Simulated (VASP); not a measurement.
# Hg2O in VASP: further runs

The runs below take Hg2O through single point, with PBE.

Program: VASP 6.6.1. These are calculated values, not measurements. Logs are shortened: lines on timing, memory, paths and dates and some standing lists are left out, and cuts for length are marked.

## 1. The cell of the first run

It takes space group C2/m (No. 12, monoclinic). The conventional cell has a = 5.644 Å, b = 5.970 Å, c = 3.929 Å, α = 90.00°, β = 93.40°, γ = 90.00°. Within 2.7 Å of Hg (site symmetry m) lie 1 O at 2.05 Å and 1 Hg at 2.58 Å. O (site symmetry 2/m) has 2 Hg at 2.05 Å within 2.7 Å.

The cell was generated, and may not be a known phase.

## 2. Single point, PBE

File INCAR:

```
SYSTEM = Hg2O
  ALGO = Normal
  EDIFF = 1E-6
  ENCUT = 600
  GGA = PE
  GGA_COMPAT = .False.
  ISIF = 2
  ISMEAR = 0
  LASPH = .True.
  LCHARG = .False.
  LREAL = .False.
  LWAVE = .False.
  NBANDS = 22
  NELM = 120
  PREC = Accurate
  SIGMA = 0.1
```

File KPOINTS:

```
k-points
0
Gamma
  4 4 4
  0 0 0
```

File POSCAR:

```
Hg2O
1.0
    2.8222458401     -2.9848999979      0.0000000000
    2.8222458401      2.9848999979      0.0000000000
   -0.2332287055      0.0000000000      3.9218976166
Hg O
2 1
Direct
    0.3054821589      0.3054821589      0.3106726497
    0.6945178411      0.6945178411      0.6893273503
    0.0000000000      0.0000000000      0.0000000000
```

Potentials or basis: VASP PAW PBE potentials, release 64 (Hg, O).

Started as:

```
> cat potpaw_PBE.64/Hg/POTCAR potpaw_PBE.64/O/POTCAR > POTCAR
> mpirun -np 1 vasp_std > vasp.out
```

OUTCAR:

```text
SYSTEM = Hg2O
   EDIFF = 1E-6
   ENCUT = 600
   GGA = PE
   ISIF = 2
   ISMEAR = 0
   LASPH = .True.
   LREAL = .False.
   NELM = 120
   PREC = Accurate

 ion  position               nearest neighbor table
   1  0.305  0.305  0.311-   3 2.05   2 2.58   2 3.38   2 3.41   2 3.41   2 3.84
   2  0.695  0.695  0.689-   3 2.05   1 2.58   1 3.38   1 3.41   1 3.41   1 3.84
   3  0.000  0.000  0.000-   1 2.05   2 2.05

  LATTYP: Found a base centered monoclinic cell.
 ALAT       =     5.6444916802
 B/A-ratio  =     1.0576328807
 C/A-ratio  =     0.6960460888
 COS(beta)  =    -0.0593634547

  Lattice vectors:

 A1 = (   2.8222458401,  -2.9848999979,   0.0000000000)
 A2 = (   2.8222458401,   2.9848999979,   0.0000000000)
 A3 = (  -0.2332287055,   0.0000000000,   3.9218976166)

Analysis of symmetry for initial positions (statically):
=====================================================================
 Subroutine PRICEL returns:
 Original cell was already a primitive cell.

 Routine SETGRP: Setting up the symmetry group for a
 base centered monoclinic supercell.

 Subroutine GETGRP returns: Found  4 space group operations
 (whereof  4 operations were pure point group operations)
 out of a pool of  4 trial point group operations.

The static configuration has the point symmetry C_2h.

Analysis of symmetry for dynamics (positions and initial velocities):
=====================================================================
 Subroutine PRICEL returns:
 Original cell was already a primitive cell.

 Routine SETGRP: Setting up the symmetry group for a
 base centered monoclinic supercell.

 Subroutine GETGRP returns: Found  4 space group operations
 (whereof  4 operations were pure point group operations)
 out of a pool of  4 trial point group operations.

The dynamic configuration has the point symmetry C_2h.

 Subroutine INISYM returns: Found  4 space group operations
 (whereof  4 operations are pure point group operations),
 and found     1 'primitive' translations

----------------------------------------------------------------------------------------

                                     Primitive cell

  volume of cell :      66.0771

  direct lattice vectors                    reciprocal lattice vectors
     2.822245840 -2.984899998  0.000000000     0.177163872 -0.167509799  0.010535640
     2.822245840  2.984899998  0.000000000     0.177163872  0.167509799  0.010535640
    -0.233228705  0.000000000  3.921897617     0.000000000  0.000000000  0.254978609

  length of vectors
     4.107882615  4.107882615  3.928826357     0.244044197  0.244044197  0.254978609

  position of ions in fractional coordinates (direct lattice)
     0.305482159  0.305482159  0.310672650
     0.694517841  0.694517841  0.689327350
     0.000000000  0.000000000  0.000000000

  ion indices of the primitive-cell ions
   primitive index   ion index
                 1           1
                 2           2
                 3           3

----------------------------------------------------------------------------------------

 KPOINTS: k-points

Automatic generation of k-mesh.
 Grid dimensions read from file:
 generate k-points for:    4    4    4

 Generating k-lattice:

  Cartesian coordinates                     Fractional coordinates (reciprocal lattice)
     0.044290968 -0.041877450  0.002633910     0.250000000  0.000000000  0.000000000
     0.044290968  0.041877450  0.002633910     0.000000000  0.250000000  0.000000000
     0.000000000  0.000000000  0.063744652     0.000000000  0.000000000  0.250000000

  Length of vectors
     0.061011049  0.061011049  0.063744652

  Shift w.r.t. Gamma in fractional coordinates (k-lattice)
     0.000000000  0.000000000  0.000000000

 Subroutine IBZKPT returns following result:
 ===========================================

 Found     24 irreducible k-points:

 Following reciprocal coordinates:
            Coordinates               Weight
  0.000000  0.000000  0.000000      1.000000
  0.250000  0.000000  0.000000      4.000000
  0.500000  0.000000  0.000000      2.000000
  0.250000  0.250000  0.000000      2.000000
  0.500000  0.250000  0.000000      4.000000
 -0.250000  0.250000  0.000000      2.000000
[... 16 lines left out ...]
 -0.250000  0.250000  0.500000      2.000000
  0.500000  0.500000  0.500000      1.000000
   k-points           NKPTS =     24   k-points in BZ     NKDIM =     24   number of bands    NBANDS=     22
   number of dos      NEDOS =    301   number of ions     NIONS =      3
   total plane-waves  NPLWV =  41472
   dimension x,y,z NGX =    36 NGY =   36 NGZ =   32
   dimension x,y,z NGXF=    72 NGYF=   72 NGZF=   64
   ions per type =               2   1
   NGX,Y,Z   is equivalent  to a cutoff of  14.57, 14.57, 13.54 a.u.
   NGXF,Y,Z  is equivalent  to a cutoff of  29.14, 29.14, 27.08 a.u.
 SYSTEM =  Hg2O
   PREC   = accura    normal or accurate (medium, high low for compatibility)
   ISTART =      0    job   : 0-new  1-cont  2-samecut
   ICHARG =      2    charge: 1-file 2-atom 10-const
   ISPIN  =      1    spin polarized calculation?
   LNONCOLLINEAR =      F non collinear calculations
   LSORBIT =      F    spin-orbit coupling
   LASPH  =      T    aspherical Exc in radial PAW
   ENCUT  =  600.0 eV  44.10 Ry    6.64 a.u.   8.20  8.20  7.85*2*pi/ulx,y,z
   NELM   =    120;   NELMIN=  2; NELMDL= -5     # of ELM steps
   EDIFF  = 0.1E-05   stopping-criterion for ELM
   LREAL  =      F    real-space projection
   EDIFFG = 0.1E-04   stopping-criterion for IOM
   NSW    =      0    number of steps for IOM
   IBRION =     -1    ionic relax: 0-MD 1-quasi-New 2-CG
   NFREE  =      0    steps in history (QN), initial steepest desc. (CG)
   ISIF   =      2    stress and relaxation
   ISYM   =      2    0-nonsym 1-usesym 2-fastsym
   POTIM  = 0.5000    time-step for ionic-motion
   TEBEG  =    0.0;   TEEND  =   0.0 temperature during run
   PSTRESS=    0.0 pullay stress
   NELECT =      30.0000    total number of electrons
   NUPDOWN=      -1.0000    fix difference up-down
   EMIN   =  10.00;   EMAX   =-10.00  energy-range for DOS
   EFERMI =   0.00;   METHOD = LEGACY
   ISMEAR =     0;   SIGMA  =   0.10  broadening in eV -4-tet -1-fermi 0-gaus
   EFERMI_NEDOS =   21; number of points for ismear=-14 and -15
   IALGO  =     38    algorithm
   IMIX   =      4    mixing-type and parameters
     AMIX     =   0.40;   BMIX     =  1.00
     AMIX_MAG =   1.60;   BMIX_MAG =  1.00
  volume/ion in A,a.u.               =      22.03       148.64
  Fermi-wavevector in a.u.,A,eV,Ry     =   1.258244  2.377737 21.540453  1.583179
  Thomas-Fermi vector in A             =   2.391863
   LORBIT       =      0    0 simple, 1 ext, 2 COOP (PROOUT), +10 PAW based schemes
   GGA     = PE    functional components
   LHFCALC =     F    Hartree Fock is set to
   AEXX    =    0.0000 exact exchange contribution
   IVDW    =     0    specifies the selected vdW correction
   LEPSILON=     F    determine dielectric tensor
   LRPA    =     F    only Hartree local field effects (RPA)
 non-spin polarized calculation
 Gauss-broadening in eV      SIGMA  =   0.10
  energy-cutoff  :      600.00
  volume of cell :       66.08
 maximum number of plane-waves:      2219
 NGX is ok and might be reduce to    36

 number of electron      29.9999996 magnetization

 Free energy of the ion-electron system (eV)
  ---------------------------------------------------
  ext. energy  EPLUGINS =         0.00000000
  ---------------------------------------------------
  free energy    TOTEN  =        -5.42343891 eV

  energy without entropy =       -5.42323904  energy(sigma->0) =       -5.42333898

 E-fermi :   0.4575     XC(G=0):  -9.7674

 val. band max:        0.2815804465   @ k =   0.5000   0.0000   0.0000
 cond. band min:       0.6276449776   @ k =   0.5000   0.0000   0.0000
 fundamental gap:      0.3460645311
 Fermi energy:         0.4575309998

 k-point     1 :       0.0000    0.0000    0.0000
  band No.  band energies     occupation
      1     -16.2106      2.00000
      2      -6.3247      2.00000
      3      -6.3234      2.00000
      4      -6.1941      2.00000
      5      -6.0863      2.00000
      6      -5.4661      2.00000
[... 14 lines left out ...]
     21       9.5740      0.00000
     22      14.6834      0.00000

 k-point     2 :       0.2500    0.0000    0.0000
  band No.  band energies     occupation
      1     -16.1642      2.00000
      2      -7.3186      2.00000
      3      -6.2418      2.00000
      4      -6.1294      2.00000
      5      -5.5214      2.00000
      6      -5.4098      2.00000
[... 14 lines left out ...]
     21      11.6315      0.00000
     22      13.0852      0.00000

 k-point     3 :       0.5000    0.0000    0.0000
  band No.  band energies     occupation
      1     -16.1166      2.00000
      2      -7.8107      2.00000
      3      -6.1419      2.00000
      4      -5.8080      2.00000
      5      -5.6458      2.00000
      6      -5.5021      2.00000
[... 14 lines left out ...]
     21      11.3388      0.00000
     22      12.2232      0.00000

 k-point     4 :       0.2500    0.2500    0.0000
  band No.  band energies     occupation
      1     -16.1184      2.00000
      2      -7.8091      2.00000
      3      -6.0901      2.00000
      4      -5.9171      2.00000
      5      -5.6327      2.00000
      6      -5.3828      2.00000
[... 14 lines left out ...]
     21      11.5793      0.00000
     22      13.8884      0.00000

 k-point     5 :       0.5000    0.2500    0.0000
  band No.  band energies     occupation
      1     -16.1273      2.00000
      2      -7.3391      2.00000
      3      -6.2027      2.00000
      4      -5.9034      2.00000
      5      -5.6653      2.00000
      6      -5.3097      2.00000
[... 417 lines left out ...]
 k-point    22 :       0.5000    0.2500    0.5000
  band No.  band energies     occupation
      1     -16.0918      2.00000
      2      -7.2960      2.00000
      3      -6.0688      2.00000
      4      -5.9166      2.00000
      5      -5.6311      2.00000
      6      -5.2624      2.00000
[... 14 lines left out ...]
     21       8.8312      0.00000
     22      13.8381      0.00000

 k-point    23 :      -0.2500    0.2500    0.5000
  band No.  band energies     occupation
      1     -16.0798      2.00000
      2      -7.7837      2.00000
      3      -5.9680      2.00000
      4      -5.7844      2.00000
      5      -5.6464      2.00000
      6      -5.4838      2.00000
[... 14 lines left out ...]
     21       9.8623      0.00000
     22      13.6244      0.00000

 k-point    24 :       0.5000    0.5000    0.5000
  band No.  band energies     occupation
      1     -16.0578      2.00000
      2      -7.7484      2.00000
      3      -5.7452      2.00000
      4      -5.7250      2.00000
      5      -5.5559      2.00000
      6      -5.5040      2.00000
[... 14 lines left out ...]
     21       8.0259      0.00000
     22      12.4884      0.00000

------------------------ aborting loop because EDIFF is reached ----------------------------------------

  FORCE on cell =-STRESS in cart. coord.  units (eV):
  Direction    XX          YY          ZZ          XY          YZ          ZX
  --------------------------------------------------------------------------------------
  -------------------------------------------------------------------------------------
  Total        0.6655455      0.2438531      0.4611428      0.0000000      0.0000000      0.3575126
  in kB       16.1375459      5.9127292     11.1813730      0.0000000      0.0000000      8.6686422
  external PRESSURE =      11.0772160 kB  Pullay stress =       0.0000000 kB

 VOLUME and BASIS-vectors are now :
 -----------------------------------------------------------------------------
  energy-cutoff  :      600.00
  volume of cell :       66.08
      direct lattice vectors                 reciprocal lattice vectors
     2.822245840 -2.984899998  0.000000000     0.177163872 -0.167509799  0.010535640
     2.822245840  2.984899998  0.000000000     0.177163872  0.167509799  0.010535640
    -0.233228705  0.000000000  3.921897617     0.000000000  0.000000000  0.254978609

 POSITION                                       TOTAL-FORCE (eV/Angst)
 -----------------------------------------------------------------------------------
      1.65183      0.00000      1.21843         0.049415     -0.000000      0.046753
      3.75943      0.00000      2.70347        -0.049415     -0.000000     -0.046753
      0.00000      0.00000      0.00000        -0.000000      0.000000     -0.000000
 -----------------------------------------------------------------------------------
    total drift:                               -0.000000     -0.000000     -0.000000

  FREE ENERGIE OF THE ION-ELECTRON SYSTEM (eV)
  ---------------------------------------------------
  free  energy   TOTEN  =        -5.4234389128 eV

  energy  without entropy=       -5.4232390424  energy(sigma->0) =       -5.42333898
```

It took 36 s on 1 thread of Intel Xeon (Emerald Rapids), shared host; peak memory 0.21 GiB.

What came out:

```yaml
Free_energy: -5.4234 eV
Pressure: 1.1 GPa
Largest_force: 0.068 eV/Å
Band_gap_on_the_k_mesh: 0.35 eV
```

Forces in eV/Å, atoms in the order of the input:
```
Hg   0.049  0.000  0.047
Hg  -0.049  0.000 -0.047
O    0.000  0.000  0.000
```

Levels at points of the mesh, in eV from the valence-band top:
```csv
k point,band 13,band 14,band 15,band 16,band 17,band 18
"(0.00, 0.00, 0.00)",-1.89,-0.37,-0.35,5.02,5.49,6.54
"(0.50, 0.00, 0.00)",-1.11,-0.26,0.00,0.35,6.10,7.40
"(0.50, 0.50, 0.00)",-2.28,-2.01,-0.38,3.36,4.42,4.85
"(0.00, 0.00, 0.50)",-1.13,-0.27,-0.02,0.46,5.79,7.21
"(0.50, 0.00, 0.50)",-2.05,-1.99,-0.45,3.50,4.47,4.84
"(0.50, 0.50, 0.50)",-0.77,-0.69,-0.34,1.49,2.96,3.00
```

Caveat: spin-orbit coupling is left out, which moves the levels of the heavy elements. A k mesh can miss the band edges.

## 3. Single point, PBE

File INCAR:

```
SYSTEM = Hg2O
  PREC = Accurate
  ENCUT = 600
  EDIFF = 1E-6
  ISMEAR = 0
  SIGMA = 0.15
  LREAL = .FALSE.
  LASPH = .TRUE.
  NELM = 120
  ALGO = Normal
  ISIF = 2
  LWAVE = .FALSE.
  LCHARG = .TRUE.
  GGA = PE
  LELF = .TRUE.
  LVHAR = .TRUE.
  NBANDS = 39
  GGA_COMPAT = .FALSE.
```

File KPOINTS:

```
regular mesh
0
G
  3 3 3
  0 0 0
```

File POSCAR:

```
Hg2O
1.0
    3.1171590725      1.7996926278      4.4230434469
   -3.1171590725      1.7996926278      4.4230434469
    0.0000000000     -3.5993852611      4.4230434447
Hg O
4 2
Direct
    0.8016353057      0.8016353057      0.8016353057
    0.1983646943      0.1983646943      0.1983646943
    0.5000000000      0.5000000000      0.5000000000
    0.0000000000      0.0000000000      0.0000000000
    0.6477032513      0.6477032513      0.6477032513
    0.3522967487      0.3522967487      0.3522967487
```

Potentials or basis: VASP PAW PBE potentials, release 64 (Hg, O).

Started as:

```
> cat potpaw_PBE.64/Hg/POTCAR potpaw_PBE.64/O/POTCAR > POTCAR
> mpirun -np 1 vasp_std > vasp.out
```

OUTCAR:

```text
SYSTEM = Hg2O
   PREC = Accurate
   ENCUT = 600
   EDIFF = 1E-6
   ISMEAR = 0
   LREAL = .FALSE.
   LASPH = .TRUE.
   NELM = 120
   ISIF = 2
   GGA = PE

 ion  position               nearest neighbor table
   1  0.802  0.802  0.802-   5 2.04   4 2.63   3 3.62   3 3.62   3 3.62   2 3.70   2 3.70   2 3.70

   2  0.198  0.198  0.198-   6 2.04   4 2.63   3 3.62   3 3.62   3 3.62   1 3.70   1 3.70   1 3.70

   3  0.500  0.500  0.500-   5 1.96   6 1.96   2 3.62   2 3.62   1 3.62   1 3.62   2 3.62   1 3.62

[... 442 lines left out ...]
  -------------------------------------------------------------------------------------
  Total        0.0726701      0.0726701      2.8825863      0.0000000     -0.0000000      0.0000000
  in kB        0.7820541      0.7820541     31.0215253      0.0000000     -0.0000000      0.0000000
  external PRESSURE =      10.8618778 kB  Pullay stress =       0.0000000 kB

 VOLUME and BASIS-vectors are now :
 -----------------------------------------------------------------------------
  energy-cutoff  :      600.00
  volume of cell :      148.88
      direct lattice vectors                 reciprocal lattice vectors
     3.117159072  1.799692628  4.423043447     0.160402465  0.092608406  0.075362889
    -3.117159072  1.799692628  4.423043447    -0.160402465  0.092608406  0.075362889
     0.000000000 -3.599385261  4.423043445     0.000000000 -0.185216813  0.075362889

 POSITION                                       TOTAL-FORCE (eV/Angst)
 -----------------------------------------------------------------------------------
      0.00000     -0.00000     10.63700        -0.000000     -0.000000      0.127865
      0.00000     -0.00000      2.63213        -0.000000      0.000000     -0.127865
      0.00000     -0.00000      6.63457        -0.000000      0.000000     -0.000000
      0.00000      0.00000      0.00000         0.000000      0.000000     -0.000000
      0.00000     -0.00000      8.59446        -0.000000     -0.000000      0.150203
      0.00000     -0.00000      4.67467        -0.000000      0.000000     -0.150203
 -----------------------------------------------------------------------------------
    total drift:                                0.000000      0.000000     -0.000000

  FREE ENERGIE OF THE ION-ELECTRON SYSTEM (eV)
  ---------------------------------------------------
  free  energy   TOTEN  =       -10.4803963404 eV

  energy  without entropy=      -10.4803963362  energy(sigma->0) =      -10.48039634
```

Run time: 71 s. Hardware: 1 thread of Intel Xeon 8481C, shared host; peak memory 0.31 GiB.

What came out:

| Quantity | Value |
| --- | --- |
| Free energy | -10.4804 eV |
| Pressure | 1.1 GPa |
| Largest force | 0.150 eV/Å |
| Band gap on the k mesh | 1.21 eV (least direct gap 1.25 eV) |

Forces on the atoms (eV/Å):
```
Hg   0.000  0.000  0.128
Hg   0.000  0.000 -0.128
Hg   0.000  0.000  0.000
Hg   0.000  0.000  0.000
O    0.000  0.000  0.150
O    0.000  0.000 -0.150
```

Stress tensor (GPa, compression positive):
```
0.08 0.00 0.00
0.00 0.08 0.00
0.00 0.00 3.10
```

Caveat: spin-orbit coupling is left out, which moves the levels of the heavy elements.
